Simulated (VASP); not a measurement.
Here is a VASP 6.6.1 calculation.

File INCAR:

```
SYSTEM = AlAs
PREC     = Accurate       ! precision mode
ENCUT    = 400            ! plane-wave cutoff, eV
EDIFF    = 1E-6           ! SCF threshold, eV
ISMEAR   = 0              ! smearing method
SIGMA    = 0.05           ! smearing width, eV
LREAL    = .False.        ! projectors in reciprocal space
LASPH    = .True.         ! aspherical terms in the spheres
NELM     = 120            ! most SCF steps
ALGO     = Normal         ! electronic algorithm
ISIF     = 2              ! what is computed and relaxed
LWAVE    = .False.        ! write WAVECAR
LCHARG   = .False.        ! write CHGCAR
LDIPOL   = .True.       
IDIPOL   = 3            
DIPOL    = 0.5 0.5 0.372
GGA      = PE             ! functional
IVDW     = 12             ! dispersion correction
NBANDS   = 16             ! bands
GGA_COMPAT= .False.      
NELMDL   = -8
```

File KPOINTS:

```
Automatic mesh
0
Gamma
  9 9 1
  0 0 0
```

The input POSCAR:

```
AlAs
1.0
    4.0381638224      0.0000000000      0.0000000000
   -2.0190819112      3.4971524548      0.0000000000
    0.0000000000      0.0000000000     18.4172775195
Al As
2 2
Direct
    0.3333333333      0.6666666667      0.2692384232
    0.8888888889      1.4444444444      0.4988401521
    0.6666666667      0.3333333333      0.2443357872
    1.2222222222      1.1111111111      0.4739375160
```

Potentials or basis: VASP PAW PBE potentials, release 64 (Al, As).

Command:

```console
$ cat potpaw_PBE.64/Al/POTCAR potpaw_PBE.64/As/POTCAR > POTCAR
$ mpirun -np 1 vasp_std > vasp.out
```

Question: What does it give for the largest force?

Answer: 0.119 eV/Å.

Question: Predict the dispersion energy per atom.

Answer: -0.178 eV.

Question: Predict the band gap on the k mesh.

Answer: 1.10 eV (least direct gap 1.39 eV).

Forces on the atoms (eV/Å):
```
Al  -0.024 -0.014  0.116
Al   0.002  0.001 -0.047
As   0.061  0.035  0.012
As  -0.039 -0.023 -0.080
```

Caveat: the cell differs from its parent crystal (layers slid over each other).

Timing: the PBE+D3(BJ) single point behind this (4 atoms in its input) took 2.6 min (wall time) on one MPI rank of Intel Xeon 8481C. The host was shared with other jobs.
